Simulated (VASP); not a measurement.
# TiAl14N16 (a cell with a defect) in VASP: a series of runs

TiAl14N16 (a cell with a defect) is run at these levels: PBE; tasks: single point.

Program: VASP 6.6.1. These are calculated values, not measurements. Logs are shortened: lines on timing, memory, paths and dates and some standing lists are left out, and cuts for length are marked.

## (1) The cell of the first run

The cell holds a defect, 31 atoms: a = 6.260 Å, b = 6.260 Å, c = 10.035 Å, α = 90.00°, β = 90.00°, γ = 120.00°.

## (2) Single point, PBE

The input, INCAR:

```
SYSTEM = TiAl14N16
ALGO = Normal ; EDIFF = 1E-6
ENCUT = 520 ; GGA = PE
GGA_COMPAT = .FALSE. ; ISIF = 2
ISMEAR = -1 ; LASPH = .TRUE.
LCHARG = .FALSE. ; LREAL = Auto
LWAVE = .FALSE. ; NBANDS = 88
NELECT = 136.0 ; NELM = 120
PREC = Accurate ; SIGMA = 0.01
```

The input, KPOINTS:

```
Automatic mesh
0
Gamma
  1 1 1
  0.25 0.25 0.25
```

The input, POSCAR:

```
TiAl14N16
1.0
    6.2595139102      0.0000000601      0.0000000000
   -3.1297570100      5.4208980298      0.0000000000
    0.0000000000      0.0000000000     10.0348065900
Ti N Al
1 16 14
Direct
    0.3300821313      0.1685883193      0.2562980070
    0.3368345364      0.1611417299      0.4342789680
    0.1625228735      0.3366860608      0.1833619853
    0.3343950432      0.1645136622      0.9427611328
    0.1677866402      0.3310019131      0.7166765705
    0.3397914547      0.6835656425      0.4394482603
    0.1630812544      0.8238846220      0.1879698742
    0.3346567396      0.6746182033      0.9405478709
    0.1667872113      0.8325849815      0.6904893707
    0.8151978447      0.1589785736      0.4393597799
    0.6745146204      0.3351466055      0.1879565109
    0.8240467143      0.1639054493      0.9404682854
    0.6669126420      0.3326294932      0.6903267370
    0.8306866142      0.6677807326      0.4401508162
    0.6682234247      0.8304341848      0.1889117019
    0.8313040762      0.6673810746      0.9398692116
    0.6674161693      0.8314327804      0.6921457559
    0.3309077010      0.1683450501      0.7471467542
    0.1645788264      0.3342049112      0.9874488824
    0.3324938284      0.6641398200      0.2602903941
    0.1681295768      0.8275314460      0.4981859480
    0.3306918765      0.6610698094      0.7448905465
    0.1670608200      0.8326399426      0.9996266388
    0.8348734327      0.1662876367      0.2602541340
    0.6709744364      0.3304280956      0.4981337858
    0.8378163473      0.1682428174      0.7448759359
    0.6661198956      0.3316454567      0.9996243096
    0.8324692396      0.6660080260      0.2530615517
    0.6613125178      0.8375731987      0.4976114108
    0.8321507125      0.6671299907      0.7478523669
    0.6646100728      0.8340529179      1.0008725137
```

Potentials or basis: VASP PAW PBE potentials, release 64 (Ti_sv, N, Al).

The run is started by

```bash
cat potpaw_PBE.64/Ti_sv/POTCAR potpaw_PBE.64/N/POTCAR potpaw_PBE.64/Al/POTCAR > POTCAR
mpirun -np 1 vasp_std > vasp.out
```

OUTCAR:

```text
SYSTEM = TiAl14N16
   EDIFF = 1E-6
   ENCUT = 520
   GGA = PE
   ISIF = 2
   ISMEAR = -1
   LASPH = .TRUE.
   LREAL = Auto
   NELECT = 136.0
   NELM = 120
   PREC = Accurate

 ion  position               nearest neighbor table
   1  0.330  0.169  0.256-   2 1.79   3 1.96  11 1.99   7 1.99  25 3.05  21 3.05  24 3.09  20 3.09
                            28 3.13  28 3.13
   2  0.337  0.161  0.434-   1 1.79  21 1.92  25 1.92
   3  0.163  0.337  0.183-  20 1.94  24 1.94   1 1.96  19 1.97
   4  0.334  0.165  0.943-  27 1.89  23 1.89  19 1.89  18 1.96
   5  0.168  0.331  0.717-  18 1.79  26 1.81  22 1.81
   6  0.340  0.684  0.439-  20 1.80  21 1.81  29 1.84
   7  0.163  0.824  0.188-  23 1.89  28 1.91  20 1.93   1 1.99
   8  0.335  0.675  0.941-  23 1.86  31 1.89  19 1.90  22 1.96
   9  0.167  0.833  0.690-  22 1.90  30 1.90  18 1.91  21 1.93
  10  0.815  0.159  0.439-  24 1.80  25 1.81  29 1.84
  11  0.675  0.335  0.188-  27 1.89  28 1.91  24 1.93   1 1.99
  12  0.824  0.164  0.940-  27 1.86  31 1.89  19 1.91  26 1.96
  13  0.667  0.333  0.690-  26 1.90  30 1.90  18 1.91  25 1.93
  14  0.831  0.668  0.440-  28 1.88  25 1.92  21 1.92  29 1.93
  15  0.668  0.830  0.189-  31 1.89  28 1.89  20 1.96  24 1.96
  16  0.831  0.667  0.940-  31 1.91  27 1.92  23 1.92  30 1.93
  17  0.667  0.831  0.692-  30 1.87  22 1.90  26 1.90  29 1.95
  18  0.331  0.168  0.747-   5 1.79   9 1.91  13 1.91   4 1.96  19 3.01  22 3.08  26 3.09  25 3.11
                            21 3.11  27 3.12  23 3.12  30 3.13  30 3.13  26 3.17  22 3.17
  19  0.165  0.334  0.987-   4 1.89   8 1.90  12 1.91   3 1.97  18 3.01  26 3.01  22 3.01  27 3.11
                            23 3.11  31 3.13  31 3.13  23 3.15  27 3.15  24 3.27  20 3.27
[... 7 lines left out ...]
                            27 3.12  28 3.12  27 3.14  22 3.14  31 3.15  19 3.15  20 3.18
  24  0.835  0.166  0.260-  10 1.80  11 1.93   3 1.94  15 1.96  29 2.98  25 2.98   1 3.09  20 3.12
                            28 3.12  28 3.14  20 3.14  31 3.17  27 3.18  19 3.27
  25  0.671  0.330  0.498-  10 1.81  14 1.92   2 1.92  13 1.93  24 2.98   1 3.05  26 3.05  29 3.06
                            28 3.06  30 3.10  18 3.11  21 3.11  21 3.15  29 3.21
  26  0.838  0.168  0.745-   5 1.81  13 1.90  17 1.90  12 1.96  19 3.01  25 3.05  29 3.06  22 3.09
                            18 3.09  30 3.12  27 3.14  30 3.14  31 3.14  18 3.17  22 3.17
  27  0.666  0.332  1.000-  12 1.86   4 1.89  11 1.89  16 1.92  31 3.11  30 3.11  19 3.11  18 3.12
                            28 3.12  23 3.12  23 3.14  26 3.14  31 3.15  19 3.15  24 3.18
  28  0.832  0.666  0.253-  14 1.88  15 1.89   7 1.91  11 1.91  25 3.06  21 3.06  29 3.08  31 3.12
                            27 3.12  23 3.12  20 3.12  24 3.12   1 3.13   1 3.13  24 3.14  20 3.14
  29  0.661  0.838  0.498-  10 1.84   6 1.84  14 1.93  17 1.95  24 2.98  20 2.98  25 3.06  21 3.06
                            22 3.06  26 3.06  28 3.08  30 3.12  21 3.20  25 3.21
  30  0.832  0.667  0.748-  17 1.87  13 1.90   9 1.90  16 1.93  21 3.10  25 3.10  23 3.11  27 3.11
                            29 3.12  26 3.12  31 3.12  22 3.12  18 3.13  18 3.13  22 3.14  26 3.14
  31  0.665  0.834  0.001-  15 1.89  12 1.89   8 1.89  16 1.91  27 3.11  23 3.11  28 3.12  30 3.12
                            19 3.13  19 3.13  22 3.14  26 3.14  23 3.15  27 3.15  20 3.17  24 3.17

  LATTYP: Found a hexagonal cell.
 ALAT       =     6.2595139102
 C/A-ratio  =     1.6031287308

  Lattice vectors:

 A1 = (   6.2595139102,   0.0000000601,   0.0000000000)
 A2 = (  -3.1297570100,   5.4208980298,   0.0000000000)
 A3 = (   0.0000000000,   0.0000000000,  10.0348065900)

Analysis of symmetry for initial positions (statically):
=====================================================================
 Subroutine PRICEL returns:
 Original cell was already a primitive cell.

 Routine SETGRP: Setting up the symmetry group for a
 hexagonal supercell.

 Subroutine GETGRP returns: Found  1 space group operations
 (whereof  1 operations were pure point group operations)
 out of a pool of 24 trial point group operations.

The static configuration has the point symmetry C_1 .

Analysis of symmetry for dynamics (positions and initial velocities):
=====================================================================
 Subroutine PRICEL returns:
 Original cell was already a primitive cell.

 Routine SETGRP: Setting up the symmetry group for a
 hexagonal supercell.

 Subroutine GETGRP returns: Found  1 space group operations
 (whereof  1 operations were pure point group operations)
 out of a pool of 24 trial point group operations.

The dynamic configuration has the point symmetry C_1 .

 Subroutine INISYM returns: Found  1 space group operations
 (whereof  1 operations are pure point group operations),
 and found     1 'primitive' translations

----------------------------------------------------------------------------------------

[... 76 lines left out ...]
   NGXF,Y,Z  is equivalent  to a cutoff of  25.50, 25.50, 26.51 a.u.
 SYSTEM =  TiAl14N16
   PREC   = accura    normal or accurate (medium, high low for compatibility)
   ISTART =      0    job   : 0-new  1-cont  2-samecut
   ICHARG =      2    charge: 1-file 2-atom 10-const
   ISPIN  =      1    spin polarized calculation?
   LNONCOLLINEAR =      F non collinear calculations
   LSORBIT =      F    spin-orbit coupling
   LASPH  =      T    aspherical Exc in radial PAW
   ENCUT  =  520.0 eV  38.22 Ry    6.18 a.u.  11.64 11.64 18.66*2*pi/ulx,y,z
   NELM   =    120;   NELMIN=  2; NELMDL= -5     # of ELM steps
   EDIFF  = 0.1E-05   stopping-criterion for ELM
   LREAL  =      T    real-space projection
   EDIFFG = 0.1E-04   stopping-criterion for IOM
   NSW    =      0    number of steps for IOM
   IBRION =     -1    ionic relax: 0-MD 1-quasi-New 2-CG
   NFREE  =      0    steps in history (QN), initial steepest desc. (CG)
   ISIF   =      2    stress and relaxation
   ISYM   =      2    0-nonsym 1-usesym 2-fastsym
   POTIM  = 0.5000    time-step for ionic-motion
   TEBEG  =    0.0;   TEEND  =   0.0 temperature during run
   PSTRESS=    0.0 pullay stress
   NELECT =     136.0000    total number of electrons
   NUPDOWN=      -1.0000    fix difference up-down
   EMIN   =  10.00;   EMAX   =-10.00  energy-range for DOS
   EFERMI =   0.00;   METHOD = LEGACY
   ISMEAR =    -1;   SIGMA  =   0.01  broadening in eV -4-tet -1-fermi 0-gaus
   EFERMI_NEDOS =   21; number of points for ismear=-14 and -15
   IALGO  =     38    algorithm
   IMIX   =      4    mixing-type and parameters
     AMIX     =   0.40;   BMIX     =  1.00
     AMIX_MAG =   1.60;   BMIX_MAG =  1.00
  volume/ion in A,a.u.               =      10.98        74.12
  Fermi-wavevector in a.u.,A,eV,Ry     =   1.205630  2.278311 19.776675  1.453545
  Thomas-Fermi vector in A             =   2.341321
   LORBIT       =      0    0 simple, 1 ext, 2 COOP (PROOUT), +10 PAW based schemes
   GGA     = PE    functional components
   LHFCALC =     F    Hartree Fock is set to
   AEXX    =    0.0000 exact exchange contribution
   IVDW    =     0    specifies the selected vdW correction
   LEPSILON=     F    determine dielectric tensor
   LRPA    =     F    only Hartree local field effects (RPA)
 non-spin polarized calculation
  energy-cutoff  :      520.00
  volume of cell :      340.50
 maximum number of plane-waves:      9148
 NGX is ok and might be reduce to    48
   NGX = 23   NGY = 23   NGZ = 37

 number of electron     135.9999993 magnetization

 Free energy of the ion-electron system (eV)
  ---------------------------------------------------
  ext. energy  EPLUGINS =         0.00000000
  ---------------------------------------------------
  free energy    TOTEN  =      -220.12624400 eV

  energy without entropy =     -220.12624400  energy(sigma->0) =     -220.12624400

 E-fermi :   7.3184     XC(G=0): -10.7940

 val. band max:        6.9819124206   @ k =   0.5000  -0.2500   0.2500
 cond. band min:       8.7608257759   @ k =   0.5000   0.2500   0.2500
 fundamental gap:      1.7789133553
 Fermi energy:         7.3184191672

 k-point     1 :       0.2500    0.2500    0.2500
  band No.  band energies     occupation
      1     -50.2301      2.00000
      2     -26.6747      2.00000
      3     -26.5295      2.00000
      4     -26.4793      2.00000
      5      -9.2075      2.00000
      6      -8.6731      2.00000
[... 487 lines left out ...]
     79      12.0408      0.00000
     80      12.1687      0.00000
 [bands above 80 left out]

------------------------ aborting loop because EDIFF is reached ----------------------------------------

  FORCE on cell =-STRESS in cart. coord.  units (eV):
  Direction    XX          YY          ZZ          XY          YZ          ZX
  --------------------------------------------------------------------------------------
  -------------------------------------------------------------------------------------
  Total       23.8977790     22.0181864     24.8565696     -1.6713427     -0.3237857      0.5213225
  in kB      112.4468432    103.6027469    116.9582655     -7.8642126     -1.5235173      2.4529924
  external PRESSURE =     111.0026185 kB  Pullay stress =       0.0000000 kB

 VOLUME and BASIS-vectors are now :
 -----------------------------------------------------------------------------
  energy-cutoff  :      520.00
  volume of cell :      340.50
      direct lattice vectors                 reciprocal lattice vectors
     6.259513910  0.000000060  0.000000000     0.159756813  0.092235641  0.000000000
    -3.129757010  5.420898030  0.000000000    -0.000000002  0.184471279  0.000000000
     0.000000000  0.000000000 10.034806590     0.000000000  0.000000000  0.099653141

 POSITION                                       TOTAL-FORCE (eV/Angst)
 -----------------------------------------------------------------------------------
      1.53851      0.91390      2.57190         0.303098     -0.192628     -0.054083
      1.60409      0.87353      4.35791         0.191631     -0.078749      0.096497
     -0.03643      1.82514      1.84000        -0.248833      0.123587     -0.126374
      1.57826      0.89181      9.46043         0.209538     -0.128088      0.040571
      0.01431      1.79433      7.19171        -0.243188      0.155123     -0.009647
     -0.01247      3.70554      4.40978         0.127378     -0.102929     -0.045923
[... 23 lines left out ...]
      3.12090      3.61644      7.50455         0.158269     -0.096848      0.007814
      1.54975      4.52132      0.00876        -0.095598      0.052950      0.019427
 -----------------------------------------------------------------------------------
    total drift:                               -0.009953     -0.002104      0.002612

  FREE ENERGIE OF THE ION-ELECTRON SYSTEM (eV)
  ---------------------------------------------------
  free  energy   TOTEN  =      -220.1262440031 eV

  energy  without entropy=     -220.1262440031  energy(sigma->0) =     -220.12624400
```

Wall time 12 min (1 thread of AMD EPYC 7R13, shared host); peak memory 0.49 GiB.

Results:

```yaml
Free_energy: -220.1262 eV
Largest_force: 0.363 eV/Å
```

Forces on the atoms (eV/Å):
```
Ti   0.303 -0.193 -0.054
N    0.192 -0.079  0.096
N   -0.249  0.124 -0.126
N    0.210 -0.128  0.041
N   -0.243  0.155 -0.010
N    0.127 -0.103 -0.046
N   -0.310  0.131  0.039
N    0.196 -0.117 -0.009
N   -0.179  0.078  0.066
N    0.147 -0.057 -0.038
N   -0.253  0.231  0.043
N    0.200 -0.095  0.004
N   -0.187  0.091  0.088
N    0.128 -0.070  0.020
N   -0.131  0.082 -0.014
N    0.162 -0.091 -0.031
N   -0.194  0.120 -0.131
Al   0.171 -0.093  0.010
Al  -0.111  0.063  0.080
Al   0.149 -0.143 -0.004
Al  -0.100  0.105  0.009
Al   0.104 -0.080 -0.014
Al  -0.153  0.076 -0.035
Al   0.194 -0.059 -0.010
Al  -0.147  0.029 -0.001
Al   0.123 -0.058 -0.017
Al  -0.138  0.093 -0.037
Al   0.015 -0.015  0.038
Al  -0.087  0.044  0.015
Al   0.158 -0.097  0.008
Al  -0.096  0.053  0.019
```

Caveat: the k points lie up to 0.58 Å⁻¹ apart; the cell carries a net charge on a neutralising background, which shifts energy and pressure; the cell is charged against a uniform background, so pressure and absolute levels hang on convention.

## (3) Single point, PBE

The input, INCAR:

```
SYSTEM = TiAl14N16
ALGO     = Normal         ! electronic algorithm
EDIFF    = 1E-6           ! SCF threshold, eV
ENCUT    = 520            ! plane-wave cutoff, eV
GGA      = PE             ! functional
GGA_COMPAT= .FALSE.      
ISIF     = 2              ! what is computed and relaxed
ISMEAR   = -1             ! smearing method
LASPH    = .TRUE.         ! aspherical terms in the spheres
LCHARG   = .FALSE.        ! write CHGCAR
LREAL    = Auto         
LWAVE    = .FALSE.        ! write WAVECAR
NBANDS   = 88             ! bands
NELECT   = 136.0        
NELM     = 120            ! most SCF steps
PREC     = Accurate       ! precision mode
SIGMA    = 0.01           ! smearing width, eV
```

KPOINTS is that of step 2.

The input, POSCAR:

```
TiAl14N16
1.0
    6.2595139100      0.0000000600      0.0000000000
   -3.1297570100      5.4208980300      0.0000000000
    0.0000000000      0.0000000000     10.0348065900
Ti N Al
1 16 14
Direct
    0.1729940329      0.3269762281      0.4794071169
    0.3369562609      0.1628481371      0.4635140269
    0.1609331214      0.3389407771      0.1991739076
    0.3306835002      0.1688599862      0.9372206372
    0.1662415374      0.3322690742      0.6863637196
    0.3395652957      0.6773671099      0.4397789683
    0.1585729587      0.8223220953      0.1904487174
    0.3315382228      0.6662753441      0.9407812813
    0.1664146407      0.8270726634      0.6905612319
    0.8222481450      0.1598914731      0.4399527373
    0.6777026906      0.3411261466      0.1903932031
    0.8333332754      0.1682042447      0.9409076976
    0.6722155708      0.3330614494      0.6907352941
    0.8314878424      0.6677918479      0.4428159681
    0.6662597276      0.8334205346      0.1911716711
    0.8308724437      0.6690646610      0.9393350414
    0.6673651759      0.8316005534      0.6899750978
    0.3332758447      0.1658203144      0.7480844667
    0.1690011457      0.3306945677      1.0160919380
    0.3260559239      0.6703394952      0.2426815019
    0.1642364456      0.8293151696      0.4979847968
    0.3316108494      0.6639628115      0.7532555698
    0.1673601571      0.8376292392      1.0105437130
    0.8295293153      0.1736732772      0.2428248689
    0.6703560774      0.3352593707      0.4982651016
    0.8350745889      0.1674753797      0.7533639874
    0.6619825808      0.3323115131      1.0105305252
    0.8357711638      0.6638448345      0.2448077632
    0.6670583575      0.8325487355      0.4996308927
    0.8339757063      0.6655614389      0.7530745111
    0.6661309798      0.8336614288      1.0031574231
```

Potentials or basis: VASP PAW PBE potentials, release 64 (Ti_sv, N, Al).

The run is started by

```bash
cat potpaw_PBE.64/Ti_sv/POTCAR potpaw_PBE.64/N/POTCAR potpaw_PBE.64/Al/POTCAR > POTCAR
mpirun -np 1 vasp_std > vasp.out
```

Run time: 13 min. Hardware: 1 thread of AMD EPYC 7R13, shared host; peak memory 0.49 GiB.

Results (log left out):

| Quantity | Value |
| --- | --- |
| Free energy | -219.7527 eV |
| Largest force | 0.403 eV/Å |

Forces in eV/Å, atoms in the order of the input:
```
Ti  -0.352  0.170 -0.076
N    0.312 -0.185  0.176
N   -0.173  0.095  0.056
N    0.175 -0.098  0.018
N   -0.168  0.132  0.052
N    0.182 -0.147 -0.012
N   -0.137  0.102  0.013
N    0.148 -0.078 -0.001
N   -0.172  0.105 -0.030
N    0.228 -0.059 -0.028
N   -0.170  0.072  0.015
N    0.146 -0.096 -0.021
N   -0.171  0.083 -0.032
N    0.192 -0.098 -0.110
N   -0.129  0.079 -0.078
N    0.154 -0.101  0.003
N   -0.152  0.099  0.020
Al   0.117 -0.059 -0.027
Al  -0.068  0.037  0.014
Al   0.147 -0.110  0.002
Al  -0.087  0.254 -0.007
Al   0.104 -0.071  0.000
Al  -0.110  0.051 -0.026
Al   0.169 -0.075 -0.009
Al  -0.263 -0.052 -0.021
Al   0.103 -0.057 -0.001
Al  -0.099  0.074 -0.027
Al   0.079 -0.050  0.042
Al  -0.023  0.002  0.072
Al   0.110 -0.067  0.005
Al  -0.091  0.048  0.017
```

Levels at points of the mesh, in eV from the Fermi level:
| k point | band 64 | band 65 | band 66 | band 67 | band 68 | band 69 | band 70 | band 71 | band 72 | band 73 |
| --- | --- | --- | --- | --- | --- | --- | --- | --- | --- | --- |
| (0.25, 0.25, 0.25) | -2.29 | -2.19 | -1.83 | -0.86 | -0.34 | 0.89 | 1.62 | 1.92 | 2.15 | 2.84 |

Caveat: the k points lie up to 0.58 Å⁻¹ apart; the cell carries a net charge on a neutralising background, which shifts energy and pressure; the cell is charged against a uniform background, so pressure and absolute levels hang on convention.
